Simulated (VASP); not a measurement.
# Cu (P6_3/mmc) in VASP: further runs

Cu is run at these levels: PBEsol; tasks: relaxation of cell and atoms, single point.

Program: VASP 6.6.1. These are calculated values, not measurements. Logs are shortened: lines on timing, memory, paths and dates and some standing lists are left out, and cuts for length are marked.

## (1) The cell of the first run

Symmetry: P6_3/mmc, No. 194, hexagonal system. Conventional cell: a = 2.423 Å, b = 2.423 Å, c = 3.958 Å, α = 90.00°, β = 90.00°, γ = 120.00°. Cu (site symmetry -6m2) has 12 Cu at 2.42 Å within 3.2 Å.

This isn't the form of Cu at room conditions, which is fcc.

## (2) Relaxation of cell and atoms, PBEsol, target pressure 25 GPa, at which the enthalpy is minimised

File INCAR:

```
PREC     = Accurate       # precision mode
ENCUT    = 600            # plane-wave cutoff, eV
EDIFF    = 1E-7           # SCF threshold, eV
ISMEAR   = 0              # smearing method
SIGMA    = 0.1            # smearing width, eV
LREAL    = False          # projectors in reciprocal space
LASPH    = True           # aspherical terms in the spheres
NELM     = 60             # most SCF steps
ALGO     = Normal         # electronic algorithm
ISIF     = 3              # what is computed and relaxed
LWAVE    = False          # write WAVECAR
LCHARG   = False          # write CHGCAR
GGA      = PS             # functional
IBRION   = 2              # ionic algorithm
NSW      = 70             # ionic steps
EDIFFG   = -0.008         # ionic threshold
PSTRESS  = 250.0
```

File KPOINTS:

```
regular mesh
0
Gamma
  18 18 10
```

File POSCAR:

```
Cu
1.0
    2.4230485636      0.0000000000      0.0000000000
   -1.2115242818      2.0984216107      0.0000000000
    0.0000000000      0.0000000000      3.9583122447
Cu
2
Direct
    0.3333333333      0.6666666667      0.2500000000
    0.6666666667      0.3333333333      0.7500000000
```

Potentials or basis: VASP PAW PBE potentials, release 64 (Cu).

Launch:

```console
cat potpaw_PBE.64/Cu/POTCAR > POTCAR
mpirun -np 1 vasp_std > vasp.out
```

OUTCAR:

```text
PREC = Accurate
   ENCUT = 600
   EDIFF = 1E-7
   ISMEAR = 0
   LREAL = False
   LASPH = True
   NELM = 60
   ISIF = 3
   GGA = PS
   IBRION = 2
   NSW = 70
   EDIFFG = -0.008
   PSTRESS = 250.0

 ion  position               nearest neighbor table
   1  0.333  0.667  0.250-   2 2.42   2 2.42   2 2.42   2 2.42   2 2.42   2 2.42
   2  0.667  0.333  0.750-   1 2.42   1 2.42   1 2.42   1 2.42   1 2.42   1 2.42

  LATTYP: Found a hexagonal cell.
 ALAT       =     2.4230485636
 C/A-ratio  =     1.6336083000

  Lattice vectors:

 A1 = (   2.4230485636,   0.0000000000,   0.0000000000)
 A2 = (  -1.2115242818,   2.0984216107,   0.0000000000)
 A3 = (   0.0000000000,   0.0000000000,   3.9583122447)

Analysis of symmetry for initial positions (statically):
=====================================================================
 Subroutine PRICEL returns:
 Original cell was already a primitive cell.

 Routine SETGRP: Setting up the symmetry group for a
 hexagonal supercell.

 Subroutine GETGRP returns: Found 24 space group operations
 (whereof 12 operations were pure point group operations)
 out of a pool of 24 trial point group operations.

The static configuration has the point symmetry D_3d.
 The point group associated with its full space group is D_6h.

Analysis of symmetry for dynamics (positions and initial velocities):
=====================================================================
 Subroutine PRICEL returns:
 Original cell was already a primitive cell.

 Routine SETGRP: Setting up the symmetry group for a
 hexagonal supercell.

 Subroutine GETGRP returns: Found 24 space group operations
 (whereof 12 operations were pure point group operations)
 out of a pool of 24 trial point group operations.

The dynamic configuration has the point symmetry D_3d.
 The point group associated with its full space group is D_6h.

 Subroutine INISYM returns: Found 24 space group operations
 (whereof 12 operations are pure point group operations),
 and found     1 'primitive' translations

----------------------------------------------------------------------------------------

                                     Primitive cell

  volume of cell :      20.1263

  direct lattice vectors                    reciprocal lattice vectors
     2.423048564  0.000000000  0.000000000     0.412703243  0.238274328  0.000000000
    -1.211524282  2.098421611  0.000000000     0.000000000  0.476548657  0.000000000
     0.000000000  0.000000000  3.958312245     0.000000000  0.000000000  0.252632925

  length of vectors
     2.423048564  2.423048564  3.958312245     0.476548657  0.476548657  0.252632925

  position of ions in fractional coordinates (direct lattice)
     0.333333333  0.666666667  0.250000000
     0.666666667  0.333333333  0.750000000

  ion indices of the primitive-cell ions
   primitive index   ion index
                 1           1
                 2           2

----------------------------------------------------------------------------------------

 KPOINTS: regular mesh

Automatic generation of k-mesh.
 Grid dimensions read from file:
 generate k-points for:   18   18   10

 Generating k-lattice:

  Cartesian coordinates                     Fractional coordinates (reciprocal lattice)
     0.022927958  0.013237463  0.000000000     0.055555556 -0.000000000  0.000000000
     0.000000000  0.026474925  0.000000000     0.000000000  0.055555556  0.000000000
     0.000000000  0.000000000  0.025263292     0.000000000  0.000000000  0.100000000

  Length of vectors
     0.026474925  0.026474925  0.025263292

  Shift w.r.t. Gamma in fractional coordinates (k-lattice)
     0.000000000  0.000000000  0.000000000

 Subroutine IBZKPT returns following result:
 ===========================================

 Found    222 irreducible k-points:

 Following reciprocal coordinates:
            Coordinates               Weight
  0.000000  0.000000  0.000000      1.000000
  0.055556 -0.000000  0.000000      6.000000
  0.111111 -0.000000  0.000000      6.000000
  0.166667  0.000000  0.000000      6.000000
  0.222222  0.000000  0.000000      6.000000
  0.277778  0.000000  0.000000      6.000000
[... 16 lines left out ...]
  0.333333  0.111111  0.000000     12.000000
  0.388889  0.111111  0.000000     12.000000
 [... further k-points ...]
   k-points           NKPTS =    222   k-points in BZ     NKDIM =    222   number of bands    NBANDS=     15
   number of dos      NEDOS =    301   number of ions     NIONS =      2
   total plane-waves  NPLWV =  12800
   dimension x,y,z NGX =    20 NGY =   20 NGZ =   32
   dimension x,y,z NGXF=    40 NGYF=   40 NGZF=   64
   ions per type =               2
   NGX,Y,Z   is equivalent  to a cutoff of  13.72, 13.72, 13.44 a.u.
   NGXF,Y,Z  is equivalent  to a cutoff of  27.44, 27.44, 26.88 a.u.
 SYSTEM =  unknown system
   PREC   = accura    normal or accurate (medium, high low for compatibility)
   ISTART =      0    job   : 0-new  1-cont  2-samecut
   ICHARG =      2    charge: 1-file 2-atom 10-const
   ISPIN  =      1    spin polarized calculation?
   LNONCOLLINEAR =      F non collinear calculations
   LSORBIT =      F    spin-orbit coupling
   LASPH  =      T    aspherical Exc in radial PAW
   ENCUT  =  600.0 eV  44.10 Ry    6.64 a.u.   4.84  4.84  7.91*2*pi/ulx,y,z
   NELM   =     60;   NELMIN=  2; NELMDL= -5     # of ELM steps
   EDIFF  = 0.1E-06   stopping-criterion for ELM
   LREAL  =      F    real-space projection
   EDIFFG = -.8E-02   stopping-criterion for IOM
   NSW    =     70    number of steps for IOM
   IBRION =      2    ionic relax: 0-MD 1-quasi-New 2-CG
   NFREE  =      1    steps in history (QN), initial steepest desc. (CG)
   ISIF   =      3    stress and relaxation
   ISYM   =      2    0-nonsym 1-usesym 2-fastsym
   POTIM  = 0.5000    time-step for ionic-motion
   TEBEG  =    0.0;   TEEND  =   0.0 temperature during run
   PSTRESS=  250.0 pullay stress
   NELECT =      22.0000    total number of electrons
   NUPDOWN=      -1.0000    fix difference up-down
   EMIN   =  10.00;   EMAX   =-10.00  energy-range for DOS
   EFERMI =   0.00;   METHOD = LEGACY
   ISMEAR =     0;   SIGMA  =   0.10  broadening in eV -4-tet -1-fermi 0-gaus
   EFERMI_NEDOS =   21; number of points for ismear=-14 and -15
   IALGO  =     38    algorithm
   IMIX   =      4    mixing-type and parameters
     AMIX     =   0.40;   BMIX     =  1.00
     AMIX_MAG =   1.60;   BMIX_MAG =  1.00
  volume/ion in A,a.u.               =      10.06        67.91
  Fermi-wavevector in a.u.,A,eV,Ry     =   1.686401  3.186835 38.694248  2.843947
  Thomas-Fermi vector in A             =   2.769072
   LORBIT       =      0    0 simple, 1 ext, 2 COOP (PROOUT), +10 PAW based schemes
   GGA     = PS    functional components
   LHFCALC =     F    Hartree Fock is set to
   AEXX    =    0.0000 exact exchange contribution
   IVDW    =     0    specifies the selected vdW correction
   LEPSILON=     F    determine dielectric tensor
   LRPA    =     F    only Hartree local field effects (RPA)
 conjugate gradient relaxation of ions
 non-spin polarized calculation
 Gauss-broadening in eV      SIGMA  =   0.10
  energy-cutoff  :      600.00
  volume of cell :       20.13
 maximum number of plane-waves:       690
 NGX is ok and might be reduce to    20

--------------------------------------- Ionic step        1  -------------------------------------------

 number of electron      22.0000017 magnetization

 Free energy of the ion-electron system (eV)
  ---------------------------------------------------
  ext. energy  EPLUGINS =         0.00000000
  ---------------------------------------------------
  free energy    TOTEN  =        -8.39836220 eV

  energy without entropy =       -8.39401730  energy(sigma->0) =       -8.39618975

------------------------ aborting loop because EDIFF is reached ----------------------------------------

  FORCE on cell =-STRESS in cart. coord.  units (eV):
  Direction    XX          YY          ZZ          XY          YZ          ZX
  --------------------------------------------------------------------------------------
  -------------------------------------------------------------------------------------
  Total        3.4236616      3.4236616      3.4202135      0.0000000      0.0000000      0.0000000
  in kB      272.5439184    272.5439184    272.2694316      0.0000000      0.0000000      0.0000000
  external PRESSURE =      22.4524228 kB  Pullay stress =     250.0000000 kB
[... 61 lines left out ...]
  enthalpy is  TOTEN    =        -5.2562748470 eV   P V=        3.2050013525

--------------------------------------- Ionic step        3  -------------------------------------------

 number of electron      22.0000018 magnetization

 Free energy of the ion-electron system (eV)
  ---------------------------------------------------
  ext. energy  EPLUGINS =         0.00000000
  ---------------------------------------------------
  free energy    TOTEN  =        -8.42424884 eV

  energy without entropy =       -8.41985382  energy(sigma->0) =       -8.42205133

 E-fermi :   9.3728     XC(G=0): -13.8225

 val. band max:        9.3656046306   @ k =   0.4444   0.0000   0.5000
 cond. band min:       9.3736303714   @ k =   0.2778   0.1667   0.5000
 fundamental gap:      0.0080257407
 Fermi energy:         9.3728188406

 k-point     1 :       0.0000    0.0000    0.0000
  band No.  band energies     occupation
      1      -1.1766      2.00000
      2       3.3999      2.00000
      3       5.8839      2.00000
      4       5.9615      2.00000
      5       5.9615      2.00000
      6       6.2286      2.00000
      7       6.2286      2.00000
      8       6.5900      2.00000
      9       6.5900      2.00000
     10       7.5316      2.00000
     11       7.5316      2.00000
     12       7.9286      2.00000
     13      14.0026      0.00000
     14      32.0042      0.00000
     15      33.5684      0.00000
[... 397 lines left out ...]
 k-point    24 :       0.3889    0.1111    0.0000
  band No.  band energies     occupation
      1       3.7634      2.00000
      2       4.1674      2.00000
      3       4.3073      2.00000
      4       5.4640      2.00000
      5       5.7907      2.00000
      6       5.9841      2.00000
      7       6.2607      2.00000
      8       7.4988      2.00000
      9       7.6509      2.00000
     10       7.6572      2.00000
     11       9.1966      1.98732
     12      12.6340      0.00000
     13      17.5589      0.00000
     14      18.2520      0.00000
     15      21.0030      0.00000

 [... further k-points ...]

------------------------ aborting loop because EDIFF is reached ----------------------------------------

  FORCE on cell =-STRESS in cart. coord.  units (eV):
  Direction    XX          YY          ZZ          XY          YZ          ZX
  --------------------------------------------------------------------------------------
  -------------------------------------------------------------------------------------
  Total        3.1654715      3.1654715      3.1622472      0.0000000      0.0000000      0.0000000
  in kB      250.0171626    250.0171626    249.7625063      0.0000000      0.0000000      0.0000000
  external PRESSURE =      -0.0677228 kB  Pullay stress =     250.0000000 kB
[... 17 lines left out ...]
  FREE ENERGIE OF THE ION-ELECTRON SYSTEM (eV)
  ---------------------------------------------------
  free  energy   TOTEN  =        -8.4242488370 eV

  energy  without entropy=       -8.4198538192  energy(sigma->0) =       -8.42205133

  enthalpy is  TOTEN    =        -5.2589946759 eV   P V=        3.1652541611

 reached required accuracy - stopping structural energy minimisation
```

Run time: 3.2 min. Hardware: 1 thread of Intel Xeon Platinum 8259CL at 2.50GHz (Skylake/Cascade Lake), shared host; peak memory 0.19 GiB.

Results:

```
Free energy                                                : -8.4242 eV
Relaxed volume                                             : 10.14 Å³/atom
Relaxed cell                                               : a = 2.429 Å, b = 2.429 Å, c = 3.969 Å, α = 90.00°, β = 90.00°, γ = 120.00°
Space group after relaxing (to 0.1 Å)                      : P6_3/mmc (No. 194)
Energy change on relaxing (the run minimises the enthalpy) : -12.9 meV/atom
Ionic steps                                                : 3
Pressure after relaxing                                    : 25.0 GPa
Band gap on the k mesh                                     : zero (bands 11 and 12 overlap by 6.61 eV)
```

Step by step:
```csv
step,energy change (eV),largest force (eV/Å),pressure (GPa),volume (Å³)
1,0.0000,0.0000,27.25,20.13
2,-0.0629,0.0000,21.64,20.54
3,-0.0259,0.0000,24.99,20.29
```

Final structure:
```yaml
crystal:
  lattice:
    - [2.42943, 0.00000, 0.00000]
    - [-1.21472, 2.10395, 0.00000]
    - [0.00000, 0.00000, 3.96861]
  atoms:
    - { symbol: Cu, position: [0.33333, 0.66667, 0.25000] }
    - { symbol: Cu, position: [0.66667, 0.33333, 0.75000] }
```

Levels at points of the mesh, in eV from the Fermi level:
| k point | band 9 | band 10 | band 11 | band 12 | band 13 | band 14 |
| --- | --- | --- | --- | --- | --- | --- |
| (0.00, 0.00, 0.00) | -2.78 | -1.84 | -1.84 | -1.44 | 4.63 | 22.63 |
| (0.50, 0.00, 0.00) | -1.66 | -1.59 | 0.05 | 1.94 | 8.54 | 9.12 |
| (0.00, 0.00, 0.50) | -2.12 | -2.12 | -2.12 | -2.12 | 13.82 | 13.82 |
| (0.50, 0.00, 0.50) | -1.64 | -1.64 | 0.37 | 0.37 | 5.78 | 5.78 |

Caveat: the cell is relaxed towards a set pressure, so the run minimises the enthalpy, not the energy; the PAW data sets were made with another functional, which shifts forces and pressure a little.

## (3) Relaxation of cell and atoms, PBEsol, target pressure 12 GPa, at which the enthalpy is minimised

This run uses another cell than the first one, of 10.63 Å³/atom.

File INCAR:

```
ALGO     = Normal         # electronic algorithm
EDIFF    = 1E-6           # SCF threshold, eV
EDIFFG   = -0.008         # ionic threshold
ENCUT    = 600            # plane-wave cutoff, eV
GGA      = PS             # functional
IBRION   = 2              # ionic algorithm
ISIF     = 3              # what is computed and relaxed
ISMEAR   = 0              # smearing method
LASPH    = True           # aspherical terms in the spheres
LCHARG   = False          # write CHGCAR
LREAL    = False          # projectors in reciprocal space
LWAVE    = False          # write WAVECAR
NELM     = 60             # most SCF steps
NSW      = 70             # ionic steps
PREC     = Accurate       # precision mode
PSTRESS  = 120.0        
SIGMA    = 0.1            # smearing width, eV
```

File KPOINTS:

```
k-points
0
Gamma
  18 18 10
```

File POSCAR:

```
Cu
1.0
    2.4674976851      0.0000000000      0.0000000000
   -1.2337488425      2.1369156791      0.0000000000
    0.0000000000      0.0000000000      4.0301660471
Cu
2
Direct
    0.3333333333      0.6666666667      0.2500000000
    0.6666666667      0.3333333333      0.7500000000
```

Potentials or basis: VASP PAW PBE potentials, release 64 (Cu).

Launch:

```console
cat potpaw_PBE.64/Cu/POTCAR > POTCAR
mpirun -np 1 vasp_std > vasp.out
```

Wall time 2.2 min (1 thread of Intel Xeon Platinum 8259CL at 2.50GHz (Skylake/Cascade Lake), shared host); peak memory 0.2 GiB.

Results (log left out):

- Free energy: -8.5480 eV
- Relaxed volume: 10.69 Å³/atom
- Relaxed cell: a = 2.472 Å, b = 2.472 Å, c = 4.038 Å, α = 90.00°, β = 90.00°, γ = 120.00°
- Space group after relaxing (to 0.1 Å): P6_3/mmc (No. 194)
- Energy change on relaxing (the run minimises the enthalpy): -4.9 meV/atom
- Ionic steps: 3
- Pressure after relaxing: 12.0 GPa
- Band gap on the k mesh: zero (bands 11 and 12 overlap by 6.37 eV)

Step by step:
| step | energy change (eV) | largest force (eV/Å) | pressure (GPa) | volume (Å³) |
| --- | --- | --- | --- | --- |
| 1 | 0.0000 | 0.0000 | 13.22 | 21.25 |
| 2 | -0.0187 | 0.0000 | 10.68 | 21.50 |
| 3 | -0.0097 | 0.0000 | 12.01 | 21.37 |

Final structure:
```
Cu
1.0
     2.47229    0.00000    0.00000
    -1.23614    2.14106    0.00000
     0.00000    0.00000    4.03786
Cu
2
Direct
  0.33333 0.66667 0.25000
  0.66667 0.33333 0.75000
```

Levels at points of the mesh, in eV from the Fermi level:
```csv
k point,band 9,band 10,band 11,band 12,band 13,band 14
"(0.00, 0.00, 0.00)",-2.64,-1.77,-1.77,-1.27,4.33,22.22
"(0.50, 0.00, 0.00)",-1.61,-1.55,0.05,1.82,8.27,8.77
"(0.00, 0.00, 0.50)",-2.03,-2.03,-2.03,-2.03,13.35,13.35
"(0.50, 0.00, 0.50)",-1.59,-1.59,0.43,0.43,5.46,5.46
```

Caveat: the cell is relaxed towards a set pressure, so the run minimises the enthalpy, not the energy; the PAW data sets were made with another functional, which shifts forces and pressure a little.

## (4) Single point, PBEsol

File INCAR:

```
PREC = Accurate
ENCUT = 520
EDIFF = 1E-7
ISMEAR = 0
SIGMA = 0.15
LREAL = False
LASPH = True
NELM = 80
ALGO = Normal
ISIF = 2
LWAVE = False
LCHARG = True
GGA = PS
LVHAR = True
NBANDS = 54
KPAR = 4
```

File KPOINTS:

```
Automatic mesh
0
Gamma
  16 16 16
```

File POSCAR:

```
Cu
1.0
    1.2602955130     -2.1828958610     -4.1165232698
    1.2602955130     -2.1828958610      4.1165232698
   -5.0411820518      0.0000000000      0.0000000000
Cu
8
Direct
    0.0416666667      0.2916666667      0.3333333333
    0.5416666667      0.7916666667      0.3333333333
    0.0416666667      0.2916666667      0.8333333333
    0.5416666667      0.7916666667      0.8333333333
    0.9583333333      0.7083333333      0.1666666667
    0.4583333333      0.2083333333      0.1666666667
    0.9583333333      0.7083333333      0.6666666667
    0.4583333333      0.2083333333      0.6666666667
```

Launch:

```console
cat potpaw_PBE.64/Cu/POTCAR > POTCAR
mpirun -np 4 vasp_std > vasp.out
```

It took 15 min on 4 MPI ranks of Intel Xeon Platinum 8259CL at 2.50GHz (Skylake/Cascade Lake), shared host; peak memory 1.8 GiB.

The run converged. Its results:

```
Free energy            : -34.4133 eV
Pressure               : 0.7 GPa
Band gap on the k mesh : zero (bands 44 and 45 overlap by 2.43 eV)
```

Stress tensor (GPa, compression positive):
```
0.35 0.00 0.00
0.00 0.35 0.00
0.00 0.00 1.42
```

Levels at points of the mesh, in eV from the Fermi level:
```csv
k point,band 40,band 41,band 42,band 43,band 44,band 45,band 46,band 47,band 48,band 49
"(0.00, 0.00, 0.00)",-1.59,-1.55,-1.14,0.01,0.44,0.44,0.44,0.44,1.65,3.97
"(0.50, 0.00, 0.00)",-1.74,-1.56,-1.56,-0.07,-0.07,0.20,0.20,3.34,3.34,7.20
"(0.50, 0.50, 0.00)",-1.59,-1.55,-1.55,0.01,0.01,0.44,0.44,1.65,1.65,5.07
"(0.00, 0.00, 0.50)",-1.62,-1.62,-1.62,0.95,0.95,0.95,0.95,2.83,2.83,4.64
"(0.50, 0.50, 0.50)",-1.65,-1.51,-1.51,-1.51,-1.51,-0.30,-0.30,5.87,5.87,6.61
```

Caveat: the PAW data sets were made with another functional, which shifts forces and pressure a little.

## (5) Summary

| task | cell | k mesh | cutoff (eV) | smearing | gap on the mesh (eV) | pressure (GPa) |
| --- | --- | --- | --- | --- | --- | --- |
| relaxation of cell and atoms | relaxed to 25 GPa from a = 2.423, b = 2.423, c = 3.958 Å, angles 90.0, 90.0, 120.0°, 2 atoms, atomic positions A | 18 × 18 × 10 | 600 | gaussian 0.1 eV | none | 25.0 |
| relaxation of cell and atoms | relaxed to 12 GPa from a = 2.467, b = 2.467, c = 4.030 Å, angles 90.0, 90.0, 120.0°, 2 atoms, atomic positions A | 18 × 18 × 10 | 600 | gaussian 0.1 eV | none | 12.0 |
| single point | a = 4.827, b = 4.827, c = 5.041 Å, angles 105.1, 105.1, 117.0°, 8 atoms, atomic positions B | 16 × 16 × 16 | 520 | gaussian 0.15 eV | none | 0.7 |

Alike in all rows: level PBEsol; potentials or basis VASP PAW PBE potentials, release 64 (Cu); no spin polarisation.

Caveats: the PAW data sets were made with another functional, which shifts forces and pressure a little; the cell is relaxed towards a set pressure, so the run minimises the enthalpy, not the energy (at least some runs).

Absolute energies hang on the potentials; compare differences alone.
